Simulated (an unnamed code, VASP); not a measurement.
# ScSi2: VASP beside the unnamed code

```xyz
3
Lattice="3.6966 0.0000 0.0000 -1.8483 3.2013 0.0000 0.0000 0.0000 3.8700" Properties=species:S:1:pos:R:3 pbc="T T T"
Sc    0.0000    0.0000    0.0000
Si    0.0000    2.1342    1.9350
Si    1.8483    1.0671    1.9350
```

Change from the starting cell: equal xx and yy strain of +1 %, crystal datasets.

Alike in both runs: task electric field gradients; functional PBEsol; k mesh 13 × 13 × 11; occupations fermi-dirac, width 0.05 eV; no spin polarisation.

```csv
,VASP,unnamed code
version,VASP 6.6.1,unnamed code
potentials or method,"VASP PAW PBE potentials, release 64 (Sc_sv, Si), cutoff 520 eV","all-electron PAW with datasets made for the crystal, scalar-relativistic"
```

```csv
,VASP,unnamed code,unnamed code less VASP
pressure (GPa),17.7,17.3,-0.38
"traceless stress, the component that is largest in VASP (GPa)",-21.35,-21.23,+0.121
size of Vzz on the site where it differs most (V/Å²),14.2,8.1,-6.08
```

VASP's potentials were made for PBE, not for PBEsol. The unnamed code ran all-electron here, and VASP with PAW potentials.

How long it took:

|  | VASP | unnamed code |
| --- | --- | --- |
| wall time | not given | 13 s |
| run on | 1 core | 1 thread |
| processor | Intel Xeon 8259CL | Arm Neoverse V1 |
| launch command | `mpirun -np 1 vasp_std > vasp.out` | `dft run input.yaml --threads 1 --pin off --max-ram 4096MiB --backend cpu --events-out ev --progress --plain --runs-dir out` |

Each run was timed once on a shared host, so it is rough. A time includes anything else that the run computed. The unnamed code was a development build. These times show the scale of the cost.
